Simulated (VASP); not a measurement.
# TaS2 in VASP: single point with PBEsol

Aim: the single point of TaS2 with PBEsol.

All numbers are computed with VASP 6.6.1; they aren't measurements. Logs are shortened: lines on timing, memory, paths and dates and some standing lists are left out, and cuts for length are marked.

## 1. The cell of the first run

The cell holds a slab with vacuum, 3 atoms: a = 3.250 Å, b = 3.250 Å, c = 24.920 Å, α = 90.00°, β = 90.00°, γ = 120.00°.

## 2. Single point, PBEsol

Input file INCAR:

```
ALGO     = Normal         # electronic algorithm
DIPOL    = 0.5 0.5 0.374
EDIFF    = 1E-6           # SCF threshold, eV
ENCUT    = 400            # plane-wave cutoff, eV
GGA      = PS             # functional
GGA_COMPAT= False        
IDIPOL   = 3            
ISIF     = 2              # what is computed and relaxed
ISMEAR   = 0              # smearing method
LASPH    = True           # aspherical terms in the spheres
LCHARG   = False          # write CHGCAR
LDIPOL   = True         
LREAL    = False          # projectors in reciprocal space
LWAVE    = False          # write WAVECAR
NBANDS   = 18             # bands
NELM     = 120            # most SCF steps
NELMDL   = -8           
PREC     = Accurate       # precision mode
SIGMA    = 0.04           # smearing width, eV
```

Input file KPOINTS:

```
k-points
0
Gamma
  12 12 1
```

Input file POSCAR:

```
TaS2
1.0
    3.2500403369      0.0000000000      0.0000000000
   -1.6250201684      2.8146174951      0.0000000000
    0.0000000000      0.0000000000     24.9200000000
S Ta
2 1
Direct
    0.6666666667      0.3333333333      0.3105130967
    0.6666666667      0.3333333333      0.4368256707
    0.3333333333      0.6666666667      0.3737635038
```

Potentials or basis: VASP PAW PBE potentials, release 64 (S, Ta_pv).

Started as:

```console
> cat potpaw_PBE.64/S/POTCAR potpaw_PBE.64/Ta_pv/POTCAR > POTCAR
> mpirun -np 1 vasp_std > vasp.out
```

OUTCAR:

```text
EDIFF = 1E-6
   ENCUT = 400
   GGA = PS
   ISIF = 2
   ISMEAR = 0
   LASPH = True
   LREAL = False
   NELM = 120
   NELMDL = -8
   PREC = Accurate

 ion  position               nearest neighbor table
   1  0.667  0.333  0.311-   3 2.45   3 2.45   3 2.45
   2  0.667  0.333  0.437-   3 2.45   3 2.45   3 2.45
   3  0.333  0.667  0.374-   2 2.45   2 2.45   2 2.45   1 2.45   1 2.45   1 2.45

  LATTYP: Found a hexagonal cell.
 ALAT       =     3.2500403369
 C/A-ratio  =     7.6675971424

  Lattice vectors:

 A1 = (   3.2500403369,   0.0000000000,   0.0000000000)
 A2 = (  -1.6250201684,   2.8146174951,   0.0000000000)
 A3 = (   0.0000000000,   0.0000000000,  24.9200000000)

Analysis of symmetry for initial positions (statically):
=====================================================================
 Subroutine PRICEL returns:
 Original cell was already a primitive cell.

 Routine SETGRP: Setting up the symmetry group for a
 hexagonal supercell.

 Subroutine GETGRP returns: Found  6 space group operations
 (whereof  6 operations were pure point group operations)
 out of a pool of 24 trial point group operations.

The static configuration has the point symmetry C_3v.

Analysis of symmetry for dynamics (positions and initial velocities):
=====================================================================
 Subroutine PRICEL returns:
 Original cell was already a primitive cell.

 Routine SETGRP: Setting up the symmetry group for a
 hexagonal supercell.

 Subroutine GETGRP returns: Found  6 space group operations
 (whereof  6 operations were pure point group operations)
 out of a pool of 24 trial point group operations.

The dynamic configuration has the point symmetry C_3v.

 Subroutine INISYM returns: Found  6 space group operations
 (whereof  6 operations are pure point group operations),
 and found     1 'primitive' translations

----------------------------------------------------------------------------------------

                                     Primitive cell

  volume of cell :     227.9587

  direct lattice vectors                    reciprocal lattice vectors
     3.250040337  0.000000000  0.000000000     0.307688489  0.177644032  0.000000000
    -1.625020168  2.814617495  0.000000000     0.000000000  0.355288064  0.000000000
     0.000000000  0.000000000 24.920000000     0.000000000  0.000000000  0.040128411

[... 84 lines left out ...]
   NFREE  =      0    steps in history (QN), initial steepest desc. (CG)
   ISIF   =      2    stress and relaxation
   ISYM   =      2    0-nonsym 1-usesym 2-fastsym
   POTIM  = 0.5000    time-step for ionic-motion
   TEBEG  =    0.0;   TEEND  =   0.0 temperature during run
   PSTRESS=    0.0 pullay stress
   NELECT =      23.0000    total number of electrons
   NUPDOWN=      -1.0000    fix difference up-down
   EMIN   =  10.00;   EMAX   =-10.00  energy-range for DOS
   EFERMI =   0.00;   METHOD = LEGACY
   ISMEAR =     0;   SIGMA  =   0.04  broadening in eV -4-tet -1-fermi 0-gaus
   EFERMI_NEDOS =   21; number of points for ismear=-14 and -15
   IALGO  =     38    algorithm
   IMIX   =      4    mixing-type and parameters
     AMIX     =   0.40;   BMIX     =  1.00
     AMIX_MAG =   1.60;   BMIX_MAG =  1.00
  volume/ion in A,a.u.               =      75.99       512.78
  Fermi-wavevector in a.u.,A,eV,Ry     =   0.762135  1.440227  7.902946  0.580850
  Thomas-Fermi vector in A             =   1.861529
   LORBIT       =      0    0 simple, 1 ext, 2 COOP (PROOUT), +10 PAW based schemes
   GGA     = PS    functional components
   LHFCALC =     F    Hartree Fock is set to
   AEXX    =    0.0000 exact exchange contribution
   IVDW    =     0    specifies the selected vdW correction
   LEPSILON=     F    determine dielectric tensor
   LRPA    =     F    only Hartree local field effects (RPA)
 non-spin polarized calculation
 Gauss-broadening in eV      SIGMA  =   0.04
  energy-cutoff  :      400.00
  volume of cell :      227.96
 maximum number of plane-waves:      4177
 NGX is ok and might be reduce to    24
   NGX = 11   NGY = 11   NGZ = 81

 dipolmoment           0.000000      0.000000      0.000093 electrons x Angstroem

 number of electron      23.0000005 magnetization

 dipolmoment           0.000000      0.000000     -0.000566 electrons x Angstroem

 Free energy of the ion-electron system (eV)
  ---------------------------------------------------
  ext. energy  EPLUGINS =         0.00000000
  ---------------------------------------------------
  free energy    TOTEN  =       -24.57468759 eV

  energy without entropy =      -24.57296118  energy(sigma->0) =      -24.57382439

 E-fermi :  -3.2898     XC(G=0):  -3.0323

 val. band max:       -3.3051039880   @ k =   0.2500   0.0000   0.0000
 cond. band min:      -3.1670915920   @ k =   0.3333   0.1667   0.0000
 fundamental gap:      0.1380123960
 Fermi energy:        -3.2898461402

 k-point     1 :       0.0000    0.0000    0.0000
  band No.  band energies     occupation
      1     -37.5558      2.00000
      2     -37.3800      2.00000
      3     -37.3800      2.00000
      4     -17.4384      2.00000
      5     -15.8189      2.00000
      6      -9.0572      2.00000
[... 376 lines left out ...]
      5     -15.0803      2.00000
      6      -8.4072      2.00000
[... 10 lines left out ...]
     17       3.8832      0.00000
     18       4.2837      0.00000

------------------------ aborting loop because EDIFF is reached ----------------------------------------

 vacuum level on the upper side and lower side of the slab       (xc-potential included)        -0.013        -0.002

  FORCE on cell =-STRESS in cart. coord.  units (eV):
  Direction    XX          YY          ZZ          XY          YZ          ZX
  --------------------------------------------------------------------------------------
  -------------------------------------------------------------------------------------
  Total        1.4378338      1.4378338     -0.0247241      0.0000000     -0.0000000     -0.0000000
  in kB       10.1056231     10.1056231     -0.1737702      0.0000000     -0.0000000     -0.0000000
  external PRESSURE =       6.6791587 kB  Pullay stress =       0.0000000 kB

 VOLUME and BASIS-vectors are now :
 -----------------------------------------------------------------------------
  energy-cutoff  :      400.00
  volume of cell :      227.96
      direct lattice vectors                 reciprocal lattice vectors
     3.250040337  0.000000000  0.000000000     0.307688489  0.177644032  0.000000000
    -1.625020168  2.814617495  0.000000000     0.000000000  0.355288064  0.000000000
     0.000000000  0.000000000 24.920000000     0.000000000  0.000000000  0.040128411

 POSITION                                       TOTAL-FORCE (eV/Angst)
 -----------------------------------------------------------------------------------
      1.62502      0.93821      7.73799         0.000000     -0.000000      0.029609
      1.62502      0.93821     10.88570        -0.000000      0.000000      0.029321
     -0.00000      1.87641      9.31419         0.000000      0.000000     -0.058929
 -----------------------------------------------------------------------------------
    total drift:                               -0.000000      0.000000     -0.000250

  FREE ENERGIE OF THE ION-ELECTRON SYSTEM (eV)
  ---------------------------------------------------
  free  energy   TOTEN  =       -24.5746875886 eV

  energy  without entropy=      -24.5729611821  energy(sigma->0) =      -24.57382439

 vacuum level on the upper side and lower side of the slab         2.637         2.647
```

Wall time 90 s (1 thread of AMD EPYC 7R13 (Zen 3), shared host); peak memory 0.28 GiB.

What came out:

```yaml
Free_energy: -24.5747 eV
Largest_force: 0.059 eV/Å
Band_gap_on_the_k_mesh: zero (an odd number of electrons rules out a gap without spin polarisation)
```

Forces on the atoms (eV/Å):
```
S    0.000  0.000  0.030
S    0.000  0.000  0.029
Ta   0.000  0.000 -0.059
```

Caveat: the PAW data sets were made with another functional, which shifts forces and pressure a little; spin-orbit coupling is left out, which moves the levels of the heavy elements; an odd number of electrons without spin polarisation forces a metal; a magnetic or distorted state may lie lower.

The gap in the log of VASP goes by the Fermi energy; the results here count the filled bands.